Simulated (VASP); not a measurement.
Input of a VASP 6.6.1 run:

INCAR

```
PREC     = Accurate       # precision mode
ENCUT    = 520            # plane-wave cutoff, eV
EDIFF    = 1E-6           # SCF threshold, eV
ISMEAR   = 0              # smearing method
SIGMA    = 0.1            # smearing width, eV
LREAL    = F              # projectors in reciprocal space
LASPH    = T              # aspherical terms in the spheres
NELM     = 100            # most SCF steps
ALGO     = Normal         # electronic algorithm
ISIF     = 2              # what is computed and relaxed
LWAVE    = F              # write WAVECAR
LCHARG   = F              # write CHGCAR
GGA      = PE             # functional
NBANDS   = 14             # bands
```

Contents of KPOINTS:

```
regular mesh
0
Gamma
  6 6 6
```

File POSCAR:

```
ZrB
1.0
    3.1713326510      0.0000000000      0.0000000000
    0.0000000000      3.1694237517      0.0000000000
    0.0000000000      0.0000000000      2.7342620460
Zr B
1 1
Direct
    0.0000000000      0.5000000000      0.2058360136
    0.5000000000      0.0000000000      0.7056510464
```

Potentials or basis: VASP PAW PBE potentials, release 64 (Zr_sv, B).

Run with:

```bash
$ cat potpaw_PBE.64/Zr_sv/POTCAR potpaw_PBE.64/B/POTCAR > POTCAR
$ mpirun -np 1 vasp_std > vasp.out
```

(1) Estimate the band gap on the k mesh.

(2) Estimate the pressure.

Results:

(1) zero (an odd number of electrons rules out a gap without spin polarisation).

(2) 0.1 GPa.

Caveat: the k points lie up to 0.38 Å⁻¹ apart, too coarse for converged energies and pressures of a metal.

Cost: the PBE single point behind this (2 atoms in its input) took 9.8 s (wall time) on one MPI rank of AMD EPYC 9R45 (Zen 5). The host was shared with other jobs, which can slow a run.
